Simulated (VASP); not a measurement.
A run of VASP 6.6.1 is set up as follows.

Contents of POSCAR:

```
Zn
1.0
    0.0000000000      2.9528491946      2.9528491946
    2.9528491946      0.0000000000      2.9528491946
    2.9528491946      2.9528491946      0.0000000000
Zn
2
Direct
    0.1250000000      0.1250000000      0.1250000000
    0.8750000000      0.8750000000      0.8750000000
```

INCAR.step1

```
SYSTEM = Zn
ALGO = Normal
EDIFF = 1E-4
ENCUT = 520
GGA = PE
ISMEAR = -1
LASPH = .TRUE.
LCHARG = .FALSE.
LREAL = .FALSE.
LWAVE = .TRUE.
NBANDS = 19
NELM = 80
PREC = Accurate
SIGMA = 0.1
```

The input INCAR.step2:

```
SYSTEM = Zn
ALGO = Normal
EDIFF = 1E-6
ENCUT = 520
ISIF = 2
ISMEAR = -1
ISTART = 1
LASPH = .TRUE.
LCHARG = .TRUE.
LELF = .TRUE.
LMIXTAU = .TRUE.
LREAL = .FALSE.
LVHAR = .TRUE.
LWAVE = .FALSE.
METAGGA = R2SCAN
NBANDS = 19
NELM = 80
PREC = Accurate
SIGMA = 0.1
```

The input KPOINTS:

```
k-points
0
G
  11 11 11
  0 0 0
```

Potentials or basis: VASP PAW PBE potentials, release 64 (Zn).

Launch:

```console
$ cat potpaw_PBE.64/Zn/POTCAR > POTCAR
$ cp INCAR.step1 INCAR
$ mpirun -np 1 vasp_std > vasp.out
$ cp INCAR.step2 INCAR
$ mpirun -np 1 vasp_std > vasp.out
```

Q: Estimate the band gap on the k mesh.

A: Zero (bands 12 and 13 overlap by 5.76 eV).

Q: Estimate the pressure.

A: -2.8 GPa.

Caveat: the PAW data sets were made with another functional, which shifts forces and pressure a little.

Timing: the r2SCAN single point behind this (2 atoms in its input) took 1.7 min on one MPI rank of Intel Xeon 8481C. The host was shared with other jobs.
